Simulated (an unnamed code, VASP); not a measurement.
Two plane-wave programs on AgRh

POSCAR

```
AgRh
1.0
    2.7400486223      0.0000000000      0.0000000000
   -1.3700243112      2.3729517146      0.0000000000
    0.0000000000      0.0000000000      4.7436129252
Ag Rh
1 1
Direct
    0.0000000000      0.0000000000      0.5000000000
    0.6666666667      0.3333333333      0.0000000000
```

INCAR.step1

```
PREC = Accurate
ENCUT = 520
EDIFF = 1E-5
ISMEAR = -1
SIGMA = 0.05
LREAL = F
LASPH = T
NELM = 100
ALGO = Normal
ISIF = 2
LWAVE = T
LCHARG = F
GGA = PE
NBANDS = 20
```

Contents of INCAR.step2:

```
PREC = Accurate
ENCUT = 520
EDIFF = 1E-6
ISMEAR = -1
SIGMA = 0.05
LREAL = F
LASPH = T
NELM = 100
ALGO = Normal
ISIF = 2
LWAVE = F
LCHARG = F
GGA = PE
LHFCALC = T
AEXX = 0.25
PRECFOCK = Normal
ISTART = 1
NBANDS = 20
```

File KPOINTS:

```
Automatic mesh
0
Gamma
  6 6 4
```

input.yaml

```yaml
crystal:
  lattice:
    - [2.7400486223, 0.0, 0.0]
    - [-1.3700243112, 2.3729517146, 0.0]
    - [0.0, 0.0, 4.7436129252]
  atoms:
    - { symbol: Ag, position: [0.0, 0.0, 0.5] }
    - { symbol: Rh, position: [0.6666666667, 0.3333333333, 0.0] }
hamiltonian:
  xc: pbe0
  pseudopotentials: { kind: paw }
kpoints:
  mp_grid: { grid: [6, 6, 4] }
scf:
  occupations: { method: fermi_dirac, width: 0.05 }
output:
  forces: true
  stress: true
  eigenvalues: true
  write_density: true
  write_potential: true
  elf: true
  volumetric_format: npy
```

Alike in both runs: task single point; functional PBE0; k mesh 6 × 6 × 4; occupations fermi-dirac, width 0.05 eV; no spin polarisation.

```csv
,VASP,unnamed code
version,VASP 6.6.1,unnamed code
potentials or method,"VASP PAW PBE potentials, release 64 (Ag, Rh_pv)",unnamed-code PAW
plane-wave cutoff (eV),520,420
valence electrons in the cell,26,36
```

|  | VASP | unnamed code | unnamed code less VASP |
| --- | --- | --- | --- |
| gap on the k mesh at the Fermi level (eV) | none | none | - |
| pressure (GPa) | -0.3 | -0.4 | -0.09 |
| traceless stress, the component that is largest in VASP (GPa) | -1.14 | -2.15 | -1.015 |

A gap of «none» marks a metal or a gap that the smearing closes. With one functional, cell and mesh, what is left measures potentials, basis and numerics. VASP's potentials hold 26 valence electrons a cell and the unnamed code's 36, so a difference there can come from the potentials and not from the codes.

The k mesh is coarse, so the values compare programs but aren't converged.

How long it took:

- unnamed code: 59 s of wall time on 1 NVIDIA H100 GPU, with 2 threads of an AMD EPYC 7R13 (Zen 3).

Each run was timed once on a shared host, so it is rough. A time includes anything else that the run computed. The unnamed code was a development build. These times show the scale of the cost.
